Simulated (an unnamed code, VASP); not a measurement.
# One calculation of MgO2, two programs

Contents of INCAR:

```
SYSTEM = MgO2
  PREC = Accurate
  ENCUT = 840
  EDIFF = 1E-6
  ISMEAR = 0
  SIGMA = 0.05
  LREAL = .False.
  LASPH = .True.
  NELM = 120
  ALGO = Normal
  ISIF = 2
  LWAVE = .False.
  LCHARG = .False.
  GGA = PS
  NBANDS = 18
  GGA_COMPAT = .False.
```

KPOINTS

```
Automatic mesh
0
Gamma
  12 12 12
  0 0 0
```

POSCAR

```
MgO2
1.0
    1.5600661177      0.9007045930      3.4573706250
   -1.5600661177      0.9007045930      3.4573706250
    0.0000000000     -1.8014091860      3.4573706250
Mg O
1 2
Direct
    0.0000000000      0.0000000000      0.0000000000
    0.4291433728      0.4291433728      0.4291433728
    0.5708566272      0.5708566272      0.5708566272
```

Input for the unnamed code:

```yaml
crystal:
  lattice:
    - [1.5600661177, 0.900704593, 3.457370625]
    - [-1.5600661177, 0.900704593, 3.457370625]
    - [0.0, -1.801409186, 3.457370625]
  atoms:
    - { symbol: Mg, position: [0.0, 0.0, 0.0] }
    - { symbol: O, position: [0.4291433728, 0.4291433728, 0.4291433728] }
    - { symbol: O, position: [0.5708566272, 0.5708566272, 0.5708566272] }
basis:
  ecutwfc: 420
kpoints:
  mp_grid: { grid: [12, 12, 12] }
hamiltonian:
  xc: pbesol
scf:
  occupations: { method: gaussian, width: 0.05 }
output:
  forces: true
  stress: true
  eigenvalues: true
```

Change from the starting cell: strain -0.0150 x Voigt [1, 1, 0, 0, 0, 0], atoms carried along.

Alike in both runs: task single point; functional PBEsol; k mesh 12 × 12 × 12; occupations gaussian, width 0.05 eV; no spin polarisation.

|  | VASP | unnamed code |
| --- | --- | --- |
| version | VASP 6.6.1 | unnamed code |
| potentials or method | VASP PAW PBE potentials, release 64 (Mg_sv, O) | scalar-relativistic, plane waves, PAW |
| plane-wave cutoff (eV) | 840 | 420 |
| valence electrons in the cell | 22 | 22 |

The unnamed code gave:

- gap on the k mesh at the Fermi level (eV): 2.43
- least direct gap on the mesh (eV): 2.43
- pressure (GPa): 3.6
- traceless stress, the component that is largest in VASP (GPa): -2.66
- rms of the force components (eV/Å): 0.101

Task: What did VASP give for the same quantities?

Result: gap on the k mesh at the Fermi level (eV): 2.41; least direct gap on the mesh (eV): 2.41; pressure (GPa): 4.0; traceless stress, the component that is largest in VASP (GPa): -1.83; rms of the force components (eV/Å): 0.039.

VASP's potentials were made for PBE, not for PBEsol. Atom by atom the forces differ by 0.061 eV/Å (rms over components). The functional is the same, so the differences come from potentials, cutoffs and numerics.

Cost of the runs:

- unnamed code: 2.9 s of wall time on 1 thread of an Intel Xeon Platinum 8488C (Sapphire Rapids), started by `dft run input.yaml --threads 1 --pin off --max-ram 2560MiB --backend cpu --events-out ev --progress --plain --runs-dir out`.

Each time is that of a single run on a shared host, so it is rough. A time includes anything else that the run computed. The unnamed code was a development build. These times show the scale of the cost.
